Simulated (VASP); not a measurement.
## HfC: single point with PBE

Crystal: HfC.

```
Hf C
1.0
     0.00000    2.52303    2.52303
     2.52303    0.00000    2.52303
     2.52303    2.52303    0.00000
Hf C
1 1
Cartesian
  0.0000 0.0000 0.0000
  1.2615 1.2615 1.2615
```

- Program: VASP 6.6.1
- Task: single point
- Functional: PBE
- Potentials or basis: VASP PAW PBE potentials, release 64 (Hf_pv, C)
- Cutoff: 600 eV
- k mesh: 12 × 12 × 12
- Occupations: gaussian, width 0.05 eV
- Spin: no spin polarisation
- Dipole correction: no
- Further INCAR settings: ALGO = Normal; EDIFF = 1e-06; NBANDS = 14

The pressure is -0.6 GPa and the band gap on the k mesh is 0.29 eV.

Levels at points of the mesh, in eV from the valence-band top:
```
           k point  band 3  band 4  band 5  band 6  band 7  band 8  band 9  band 10  band 11  band 12
(0.00, 0.00, 0.00)  -29.66  -10.62   -2.25   -2.25   -2.25    3.24    3.60     3.60     9.11     9.11
(0.50, 0.00, 0.00)  -29.71   -8.97   -2.97   -1.66   -1.66    3.90    4.34     4.34     6.63     7.06
(0.50, 0.50, 0.00)  -29.78   -8.37   -4.10   -0.06   -0.06    0.48    4.39     5.24     5.81     5.81
```

It took 25 s on 1 thread of Intel Xeon 8481C, with other jobs on the host, peak memory 0.2 GiB.

Caveat: spin-orbit coupling is left out, which moves the levels of the heavy elements. A k mesh can miss the band edges.
